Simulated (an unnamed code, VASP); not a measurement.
# EuOs in VASP and in the unnamed code

File INCAR:

```
  PREC = Accurate
  ENCUT = 520
  EDIFF = 1E-7
  ISMEAR = 0
  SIGMA = 0.05
  LREAL = F
  LASPH = T
  NELM = 150
  ALGO = Normal
  ISIF = 2
  LWAVE = F
  LCHARG = T
  ISPIN = 2
  MAGMOM = 7 -7 0 0
  LORBIT = 11
  LMAXMIX = 6
  LDAU = T
  LDAUTYPE = 2
  LDAUL = 3 -1
  LDAUU = 6 0
  LDAUJ = 0 0
  LDAUPRINT = 1
  GGA = PE
  LELF = T
  LVHAR = T
  NBANDS = 37
```

File KPOINTS:

```
Automatic mesh
0
Gamma
  8 8 4
```

The input POSCAR:

```
EuOs
1.0
    3.5222788475      0.0000000000      3.5222788475
    0.0000000000      3.5222788475      3.5222788475
    0.0000000000      0.0000000000      7.0445576950
Eu Os
2 2
Direct
    0.0000000000      0.0000000000      0.0000000000
    0.0000000000      0.0000000000      0.5000000000
    0.5000000000      0.5000000000      0.7500000000
    0.5000000000      0.5000000000      0.2500000000
```

Input for the unnamed code:

```yaml
crystal:
  lattice:
    - [3.5222788475, 0.0, 3.5222788475]
    - [0.0, 3.5222788475, 3.5222788475]
    - [0.0, 0.0, 7.044557695]
  atoms:
    - { symbol: Eu, position: [0.0, 0.0, 0.0], spin: 7.0 }
    - { symbol: Os, position: [0.5, 0.5, 0.75] }
    - { symbol: Eu, position: [0.0, 0.0, 0.5], spin: -7.0 }
    - { symbol: Os, position: [0.5, 0.5, 0.25] }
basis:
  ecutwfc: 420
  ecutrho_ratio: 4
kpoints:
  mp_grid: { grid: [8, 8, 4] }
hamiltonian:
  xc: pbe
  hubbard: { sites: [{ species: Eu, l: f, u_eff: 6.0 }] }
scf:
  occupations: { method: gaussian, width: 0.05 }
  lower_state_search: "off"
output:
  forces: true
  stress: true
  eigenvalues: true
  populations: true
  hubbard: { sites: [{ species: Eu, l: f }] }
magnetization:
  spin_polarized: true
checkpoint:
  read: start.run
  write: ck
  compress: false
  write_wavefunctions: false
  write_every: 100000
```

Alike in both runs: task single point; functional PBE; k mesh 8 × 8 × 4; occupations gaussian, width 0.05 eV; collinear spin; Hubbard terms Eu f U = 6.0 eV.

|  | VASP | unnamed code |
| --- | --- | --- |
| version | VASP 6.6.1 | unnamed code |
| potentials or method | VASP PAW PBE potentials, release 64 (Eu, Os) | scalar-relativistic, plane waves, PAW |
| plane-wave cutoff (eV) | 520 | 420 |
| valence electrons in the cell | 50 | 66 |

|  | VASP | unnamed code | unnamed code less VASP |
| --- | --- | --- | --- |
| gap on the k mesh at the Fermi level (eV) | none | none | - |
| pressure (GPa) | -4.4 | -0.8 | +3.53 |
| net moment per atom (μB) | 0.00 | 0.00 | 0.000 |
| size of the moment on the site where the two differ most (μB) | 6.15 | 6.74 | +0.583 |

Site moments also hang on the region over which each program counts them. The programs project onto different local orbitals, so the same U acts differently, and such runs can settle in different states. A gap of «none» marks a metal or a gap that the smearing closes. VASP's potentials hold 50 valence electrons a cell and the unnamed code's 66, so a difference there can come from the potentials and not from the codes. The unnamed code's warnings: filled band counts differ across k points, saved state not lowest.

The k mesh is coarse, so the values compare programs but aren't converged. Spin-orbit coupling is off throughout.

Cost of the runs:

- unnamed code: 14 s of wall time on 2 threads of an Arm Neoverse V2, started by `dft run input.yaml --threads 2 --pin off --max-ram 2662MiB --backend cpu --events-out ev --progress --plain --runs-dir out`.

Each run was timed once on a shared host, so it is rough. A run may also have computed things that aren't shown. The unnamed code was a development build.
